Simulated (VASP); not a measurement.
# MgO (Fm-3m) in VASP: single point with PBE

Aim: the single point of MgO with PBE.

Program: VASP 6.6.1. These are calculated values, not measurements. Logs are shortened: lines on timing, memory, paths and dates and some standing lists are left out, and cuts for length are marked.

**1. The cell of the first run**

The structure is cubic, space group Fm-3m (No. 225). The conventional cell has a = 4.146 Å, b = 4.146 Å, c = 4.146 Å, α = 90.00°, β = 90.00°, γ = 90.00°. Within 2.7 Å of Mg (site symmetry m-3m) lie 6 O at 2.07 Å. O (site symmetry m-3m) has 6 Mg at 2.07 Å within 2.7 Å.

**2. Single point, PBE**

INCAR reads:

```
PREC     = Accurate       # precision mode
ENCUT    = 840            # plane-wave cutoff, eV
EDIFF    = 1E-6           # SCF threshold, eV
ISMEAR   = 0              # smearing method
SIGMA    = 0.01           # smearing width, eV
LREAL    = False          # projectors in reciprocal space
LASPH    = True           # aspherical terms in the spheres
NELM     = 120            # most SCF steps
ALGO     = Normal         # electronic algorithm
ISIF     = 2              # what is computed and relaxed
LWAVE    = False          # write WAVECAR
LCHARG   = False          # write CHGCAR
GGA      = PE             # functional
NBANDS   = 15             # bands
GGA_COMPAT= False
```

KPOINTS reads:

```
regular mesh
0
Gamma
  8 8 8
```

POSCAR reads:

```
MgO
1.0
    0.0000000000      2.0727558066      2.0727558066
    2.0727558066      0.0000000000      2.0727558066
    2.0727558066      2.0727558066      0.0000000000
Mg O
1 1
Direct
    0.0000000000      0.0000000000      0.0000000000
    0.5000000000      0.5000000000      0.5000000000
```

Potentials or basis: VASP PAW PBE potentials, release 64 (Mg_sv, O).

Launch:

```sh
cat potpaw_PBE.64/Mg_sv/POTCAR potpaw_PBE.64/O/POTCAR > POTCAR
mpirun -np 1 vasp_std > vasp.out
```

OUTCAR:

```text
PREC = Accurate
   ENCUT = 840
   EDIFF = 1E-6
   ISMEAR = 0
   LREAL = False
   LASPH = True
   NELM = 120
   ISIF = 2
   GGA = PE

 ion  position               nearest neighbor table
   1  0.000  0.000  0.000-   2 2.07   2 2.07   2 2.07   2 2.07   2 2.07   2 2.07
   2  0.500  0.500  0.500-   1 2.07   1 2.07   1 2.07   1 2.07   1 2.07   1 2.07

  LATTYP: Found a face centered cubic cell.
 ALAT       =     4.1455116132

  Lattice vectors:

 A1 = (   0.0000000000,   2.0727558066,   2.0727558066)
 A2 = (   2.0727558066,   0.0000000000,   2.0727558066)
 A3 = (   2.0727558066,   2.0727558066,   0.0000000000)

Analysis of symmetry for initial positions (statically):
=====================================================================
 Subroutine PRICEL returns:
 Original cell was already a primitive cell.

 Routine SETGRP: Setting up the symmetry group for a
 face centered cubic supercell.

 Subroutine GETGRP returns: Found 48 space group operations
 (whereof 48 operations were pure point group operations)
 out of a pool of 48 trial point group operations.

The static configuration has the point symmetry O_h .

Analysis of symmetry for dynamics (positions and initial velocities):
=====================================================================
 Subroutine PRICEL returns:
 Original cell was already a primitive cell.

 Routine SETGRP: Setting up the symmetry group for a
 face centered cubic supercell.

 Subroutine GETGRP returns: Found 48 space group operations
 (whereof 48 operations were pure point group operations)
 out of a pool of 48 trial point group operations.

The dynamic configuration has the point symmetry O_h .

 Subroutine INISYM returns: Found 48 space group operations
 (whereof 48 operations are pure point group operations),
 and found     1 'primitive' translations

----------------------------------------------------------------------------------------

                                     Primitive cell

  volume of cell :      17.8104

  direct lattice vectors                    reciprocal lattice vectors
     0.000000000  2.072755807  2.072755807    -0.241224749  0.241224749  0.241224749
     2.072755807  0.000000000  2.072755807     0.241224749 -0.241224749  0.241224749
     2.072755807  2.072755807  0.000000000     0.241224749  0.241224749 -0.241224749

  length of vectors
     2.931319373  2.931319373  2.931319373     0.417813522  0.417813522  0.417813522

  position of ions in fractional coordinates (direct lattice)
     0.000000000  0.000000000  0.000000000
     0.500000000  0.500000000  0.500000000

  ion indices of the primitive-cell ions
   primitive index   ion index
                 1           1
                 2           2

----------------------------------------------------------------------------------------

 KPOINTS: regular mesh

Automatic generation of k-mesh.
 Grid dimensions read from file:
 generate k-points for:    8    8    8

 Generating k-lattice:

  Cartesian coordinates                     Fractional coordinates (reciprocal lattice)
    -0.030153094  0.030153094  0.030153094     0.125000000  0.000000000  0.000000000
     0.030153094 -0.030153094  0.030153094     0.000000000  0.125000000  0.000000000
     0.030153094  0.030153094 -0.030153094     0.000000000  0.000000000  0.125000000

  Length of vectors
     0.052226690  0.052226690  0.052226690

  Shift w.r.t. Gamma in fractional coordinates (k-lattice)
     0.000000000  0.000000000  0.000000000

 Subroutine IBZKPT returns following result:
 ===========================================

 Found     29 irreducible k-points:

 Following reciprocal coordinates:
            Coordinates               Weight
  0.000000  0.000000  0.000000      1.000000
  0.125000  0.000000  0.000000      8.000000
  0.250000  0.000000  0.000000      8.000000
  0.375000  0.000000  0.000000      8.000000
  0.500000  0.000000  0.000000      4.000000
  0.125000  0.125000  0.000000      6.000000
[... 16 lines left out ...]
  0.500000  0.250000  0.125000     48.000000
 -0.375000  0.250000  0.125000     24.000000
 [... further k-points ...]
   k-points           NKPTS =     29   k-points in BZ     NKDIM =     29   number of bands    NBANDS=     15
   number of dos      NEDOS =    301   number of ions     NIONS =      2
   total plane-waves  NPLWV =  21952
   dimension x,y,z NGX =    28 NGY =   28 NGZ =   28
   dimension x,y,z NGXF=    56 NGYF=   56 NGZF=   56
   ions per type =               1   1
   NGX,Y,Z   is equivalent  to a cutoff of  15.88, 15.88, 15.88 a.u.
   NGXF,Y,Z  is equivalent  to a cutoff of  31.76, 31.76, 31.76 a.u.
 SYSTEM =  unknown system
   PREC   = accura    normal or accurate (medium, high low for compatibility)
   ISTART =      0    job   : 0-new  1-cont  2-samecut
   ICHARG =      2    charge: 1-file 2-atom 10-const
   ISPIN  =      1    spin polarized calculation?
   LNONCOLLINEAR =      F non collinear calculations
   LSORBIT =      F    spin-orbit coupling
   LASPH  =      T    aspherical Exc in radial PAW
   ENCUT  =  840.0 eV  61.74 Ry    7.86 a.u.   6.93  6.93  6.93*2*pi/ulx,y,z
   NELM   =    120;   NELMIN=  2; NELMDL= -5     # of ELM steps
   EDIFF  = 0.1E-05   stopping-criterion for ELM
   LREAL  =      F    real-space projection
   EDIFFG = 0.1E-04   stopping-criterion for IOM
   NSW    =      0    number of steps for IOM
   IBRION =     -1    ionic relax: 0-MD 1-quasi-New 2-CG
   NFREE  =      0    steps in history (QN), initial steepest desc. (CG)
   ISIF   =      2    stress and relaxation
   ISYM   =      2    0-nonsym 1-usesym 2-fastsym
   POTIM  = 0.5000    time-step for ionic-motion
   TEBEG  =    0.0;   TEEND  =   0.0 temperature during run
   PSTRESS=    0.0 pullay stress
   NELECT =      16.0000    total number of electrons
   NUPDOWN=      -1.0000    fix difference up-down
   EMIN   =  10.00;   EMAX   =-10.00  energy-range for DOS
   EFERMI =   0.00;   METHOD = LEGACY
   ISMEAR =     0;   SIGMA  =   0.01  broadening in eV -4-tet -1-fermi 0-gaus
   EFERMI_NEDOS =   21; number of points for ismear=-14 and -15
   IALGO  =     38    algorithm
   IMIX   =      4    mixing-type and parameters
     AMIX     =   0.40;   BMIX     =  1.00
     AMIX_MAG =   1.60;   BMIX_MAG =  1.00
  volume/ion in A,a.u.               =       8.91        60.10
  Fermi-wavevector in a.u.,A,eV,Ry     =   1.579635  2.985077 33.949883  2.495246
  Thomas-Fermi vector in A             =   2.679984
   LORBIT       =      0    0 simple, 1 ext, 2 COOP (PROOUT), +10 PAW based schemes
   GGA     = PE    functional components
   LHFCALC =     F    Hartree Fock is set to
   AEXX    =    0.0000 exact exchange contribution
   IVDW    =     0    specifies the selected vdW correction
   LEPSILON=     F    determine dielectric tensor
   LRPA    =     F    only Hartree local field effects (RPA)
 non-spin polarized calculation
 Gauss-broadening in eV      SIGMA  =   0.01
  energy-cutoff  :      840.00
  volume of cell :       17.81
 maximum number of plane-waves:       995
   NGX = 13   NGY = 13   NGZ = 13

 number of electron      15.9999999 magnetization

 Free energy of the ion-electron system (eV)
  ---------------------------------------------------
  ext. energy  EPLUGINS =         0.00000000
  ---------------------------------------------------
  free energy    TOTEN  =       -11.82256082 eV

  energy without entropy =      -11.82256082  energy(sigma->0) =      -11.82256082

 E-fermi :   3.4686     XC(G=0): -11.6342

 val. band max:        3.2677673577   @ k =   0.0000   0.0000   0.0000
 cond. band min:       8.4852358976   @ k =   0.0000   0.0000   0.0000
 fundamental gap:      5.2174685399
 Fermi energy:         3.4685796253

 k-point     1 :       0.0000    0.0000    0.0000
  band No.  band energies     occupation
      1     -68.8394      2.00000
      2     -35.5578      2.00000
      3     -35.5578      2.00000
      4     -35.5578      2.00000
      5     -14.2308      2.00000
      6       3.2678      2.00000
      7       3.2678      2.00000
      8       3.2678      2.00000
      9       8.4852      0.00000
     10      19.3444      0.00000
     11      19.3444      0.00000
     12      19.3444      0.00000
     13      23.3865      0.00000
     14      25.2222      0.00000
     15      25.2222      0.00000

 k-point     2 :       0.1250    0.0000    0.0000
  band No.  band energies     occupation
      1     -68.8380      2.00000
      2     -35.5736      2.00000
      3     -35.5594      2.00000
      4     -35.5594      2.00000
      5     -14.0481      2.00000
      6       2.2977      2.00000
      7       3.1554      2.00000
      8       3.1554      2.00000
      9       9.3918      0.00000
     10      17.6498      0.00000
     11      19.7328      0.00000
     12      19.7328      0.00000
     13      24.3427      0.00000
     14      24.3427      0.00000
     15      25.7147      0.00000

 k-point     3 :       0.2500    0.0000    0.0000
  band No.  band energies     occupation
      1     -68.8342      2.00000
      2     -35.6111      2.00000
      3     -35.5631      2.00000
      4     -35.5631      2.00000
      5     -13.5725      2.00000
      6       0.5219      2.00000
      7       2.8967      2.00000
      8       2.8967      2.00000
      9      10.8135      0.00000
     10      16.1584      0.00000
     11      20.3288      0.00000
     12      20.3288      0.00000
     13      23.9515      0.00000
     14      23.9515      0.00000
     15      26.1190      0.00000
[... 343 lines left out ...]
 k-point    23 :       0.5000    0.2500    0.1250
  band No.  band energies     occupation
      1     -68.8284      2.00000
      2     -35.6380      2.00000
      3     -35.5914      2.00000
      4     -35.5739      2.00000
      5     -12.8265      2.00000
      6      -0.5928      2.00000
      7       1.4529      2.00000
      8       2.3415      2.00000
      9      13.1794      0.00000
     10      15.2685      0.00000
     11      17.7605      0.00000
     12      21.0243      0.00000
     13      23.4954      0.00000
     14      26.3175      0.00000
     15      30.1321      0.00000

 k-point    24 :      -0.3750    0.2500    0.1250
  band No.  band energies     occupation
      1     -68.8270      2.00000
      2     -35.6464      2.00000
      3     -35.5940      2.00000
      4     -35.5770      2.00000
      5     -12.6410      2.00000
      6      -0.9088      2.00000
      7       1.2352      2.00000
      8       2.2167      2.00000
      9      13.2890      0.00000
     10      15.9285      0.00000
     11      17.3199      0.00000
     12      20.7808      0.00000
     13      24.3774      0.00000
     14      26.0116      0.00000
     15      30.2444      0.00000

 [... further k-points ...]

------------------------ aborting loop because EDIFF is reached ----------------------------------------

  FORCE on cell =-STRESS in cart. coord.  units (eV):
  Direction    XX          YY          ZZ          XY          YZ          ZX
  --------------------------------------------------------------------------------------
  -------------------------------------------------------------------------------------
  Total        1.5223541      1.5223541      1.5223541     -0.0000000     -0.0000000      0.0000000
  in kB      136.9467841    136.9467841    136.9467841     -0.0000000     -0.0000000      0.0000000
  external PRESSURE =     136.9467841 kB  Pullay stress =       0.0000000 kB

 VOLUME and BASIS-vectors are now :
 -----------------------------------------------------------------------------
  energy-cutoff  :      840.00
  volume of cell :       17.81
      direct lattice vectors                 reciprocal lattice vectors
     0.000000000  2.072755807  2.072755807    -0.241224749  0.241224749  0.241224749
     2.072755807  0.000000000  2.072755807     0.241224749 -0.241224749  0.241224749
     2.072755807  2.072755807  0.000000000     0.241224749  0.241224749 -0.241224749

 POSITION                                       TOTAL-FORCE (eV/Angst)
 -----------------------------------------------------------------------------------
      0.00000      0.00000      0.00000         0.000000      0.000000      0.000000
      2.07276      2.07276      2.07276        -0.000000     -0.000000     -0.000000
 -----------------------------------------------------------------------------------
    total drift:                                0.000000      0.000000      0.000000

  FREE ENERGIE OF THE ION-ELECTRON SYSTEM (eV)
  ---------------------------------------------------
  free  energy   TOTEN  =       -11.8225608228 eV

  energy  without entropy=      -11.8225608228  energy(sigma->0) =      -11.82256082
```

Run time: 9.4 s. Hardware: 1 thread of AMD EPYC 9R45 (Zen 5), shared host; peak memory 0.13 GiB.

What came out:

* Free energy: -11.8226 eV
* Pressure: 13.7 GPa
* Band gap on the k mesh: 5.22 eV

Caveat: the cell stands under pressure. A hybrid or GW would open this gap; PBE tends to underestimate it.
